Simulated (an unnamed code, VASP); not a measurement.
## Two plane-wave programs on Bi

```xyz
4
Lattice="4.5633 0.0000 0.0000 0.0000 4.4340 0.0000 -0.3389 0.0000 6.3790" Properties=species:S:1:pos:R:3 pbc="T T T"
Bi    0.8933    1.1085    4.7762
Bi    3.3311    3.3255    1.6028
Bi    1.0560    1.1085    1.5876
Bi    3.1684    3.3255    4.7914
```

Alike in both runs: task single point; functional r2SCAN; k mesh 6 × 6 × 4; occupations fermi-dirac, width 0.05 eV; no spin polarisation.

|  | VASP | unnamed code |
| --- | --- | --- |
| version | VASP 6.6.1 | unnamed code |
| potentials or method | VASP PAW PBE potentials, release 64 (Bi_d) | unnamed-code PAW |
| plane-wave cutoff (eV) | 520 | 500 |
| valence electrons in the cell | 60 | 60 |

```csv
,VASP,unnamed code,unnamed code less VASP
gap on the k mesh at the Fermi level (eV),none,none,-
pressure (GPa),3.8,3.8,+0.05
"traceless stress, the component that is largest in VASP (GPa)",1.02,1.02,-0.003
rms of the force components (eV/Å),0.005,0.004,-0.0001
```

VASP's potentials were made for PBE, not for r2SCAN. Atom by atom the forces differ by 0.000 eV/Å (rms over components). A gap of «none» marks a metal or a gap that the smearing closes.

Neither program's run includes spin-orbit coupling.

Time and hardware:

- unnamed code: 25 s of wall time on 2 threads of an Arm Neoverse V1, started by `dft run input.yaml --threads 2 --pin off --max-ram 5632MiB --backend cpu --events-out ev --progress --plain --runs-dir out`.

Each time is that of a single run on a shared host, so it is rough. A time includes anything else that the run computed. The unnamed code was a development build.
